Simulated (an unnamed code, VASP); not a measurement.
## CdS in VASP and in the unnamed code

The input INCAR:

```
PREC = Accurate
ENCUT = 520
EDIFF = 1E-6
ISMEAR = 0
SIGMA = 0.05
LREAL = F
LASPH = T
NELM = 60
ALGO = Normal
ISIF = 2
LWAVE = F
LCHARG = F
NBANDS = 16
```

The input KPOINTS:

```
regular mesh
0
Gamma
  9 9 6
```

POSCAR

```
CdS
1.0
    4.1759461960      0.0000000000      0.0000000000
   -2.0879730980      3.7640867350      0.0000000000
    0.0000000000      0.0000000000      5.8041729400
Cd S
1 1
Direct
    0.0000000000      0.0000000000      0.4426919200
    0.6666666667      0.3333333333      0.4343080800
```

Input for the unnamed code:

```yaml
crystal:
  lattice:
    - [4.175946196, 0.0, 0.0]
    - [-2.087973098, 3.764086735, 0.0]
    - [0.0, 0.0, 5.80417294]
  atoms:
    - { symbol: Cd, position: [0.0, 0.0, 0.44269192] }
    - { symbol: S, position: [0.6666666667, 0.3333333333, 0.43430808] }
basis:
  ecutwfc: 420
kpoints:
  mp_grid: { grid: [9, 9, 6] }
hamiltonian:
  xc: lda
scf:
  occupations: { method: gaussian, width: 0.05 }
output:
  forces: true
  stress: true
  eigenvalues: true
```

Change from the starting cell: strain -0.0200 x Voigt [1, -1, 0, 0, 0, 0], atoms carried along.

Alike in both runs: task single point; functional LDA; k mesh 9 × 9 × 6; occupations gaussian, width 0.05 eV; no spin polarisation.

|  | VASP | unnamed code |
| --- | --- | --- |
| version | VASP 6.6.1 | unnamed code |
| potentials or method | VASP PAW LDA potentials, release 64 (Cd, S) | scalar-relativistic, plane waves, PAW |
| plane-wave cutoff (eV) | 520 | 420 |
| valence electrons in the cell | 18 | 26 |

```csv
,VASP,unnamed code,unnamed code less VASP
gap on the k mesh at the Fermi level (eV),1.22,1.19,-0.025
least direct gap on the mesh (eV),1.22,1.20,-0.025
pressure (GPa),-2.2,-2.4,-0.23
"traceless stress, the component that is largest in VASP (GPa)",-2.28,-2.37,-0.092
rms of the force components (eV/Å),0.157,0.148,-0.0094
```

LDA's correlation is that of Perdew and Zunger in VASP and of Perdew and Wang (1992) in the unnamed code. Atom by atom the forces differ by 0.010 eV/Å (rms over components). VASP's potentials hold 18 valence electrons a cell and the unnamed code's 26, so a difference there can come from the potentials and not from the codes.
